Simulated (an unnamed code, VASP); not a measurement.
## Two plane-wave programs on Ba3Bi2

```
CELL_PARAMETERS angstrom
5.02341 -0.00501 -0.00121
-0.00521 5.02211 -0.00432
-0.00500 -0.01675 19.27349
ATOMIC_POSITIONS crystal
Ba 0.00290 0.50050 0.17951
Ba 0.99850 0.49757 0.67967
Ba 0.50140 0.00063 0.32045
Ba 0.49917 0.00016 0.82035
Ba 0.49966 0.49861 0.00003
Ba 0.49999 0.50168 0.49988
Bi 0.50201 0.99973 0.13235
Bi 0.49687 0.99985 0.63206
Bi 0.00058 0.49968 0.36785
Bi 0.99891 0.50159 0.86785
```

Change from the starting cell: cell x2, atoms moved at random (sigma 0.15 Å) and cell strained at random (1.5 %), then relaxed without symmetry.

Alike in both runs: functional PBE; k mesh 4 × 4 × 1; occupations gaussian, width 0.2 eV; no spin polarisation.

The unnamed code relaxed the structure, and its values are those at the end. VASP's run is a single point on that final structure, the one shown.

|  | VASP | unnamed code |
| --- | --- | --- |
| version | VASP 6.6.1 | unnamed code |
| potentials or method | VASP PAW PBE potentials, release 64 (Ba_sv, Bi_d) | scalar-relativistic, plane waves, PAW |
| plane-wave cutoff (eV) | 520 | 420 |
| valence electrons in the cell | 120 | 120 |

The unnamed code gave:

- gap on the k mesh at the Fermi level (eV): none
- pressure (GPa): 0.0
- rms of the force components (eV/Å): 0.006

**Question.** Estimate VASP's values.

**Answer.** gap on the k mesh at the Fermi level (eV): none; pressure (GPa): 0.2; rms of the force components (eV/Å): 0.007.

A gap of «none» marks a metal or a gap that the smearing closes.

Neither program's run includes spin-orbit coupling.

Time and hardware:

|  | unnamed code | VASP |
| --- | --- | --- |
| wall time | 82 s | not given |
| run on | 1 thread | 1 core |
| processor | AMD EPYC 9R45 (Zen 5) | Intel Xeon 8259CL |
| launch command | `dft run input.yaml --threads 1 --pin off --max-ram 2560MiB --backend cpu --events-out ev --progress --plain --runs-dir out` | `mpirun -np 1 vasp_std > vasp.out` |

Each run was timed once on a shared host, so it is rough. The unnamed code's time covers its whole relaxation, of 5 steps. The unnamed code was a development build. These times show the scale of the cost.
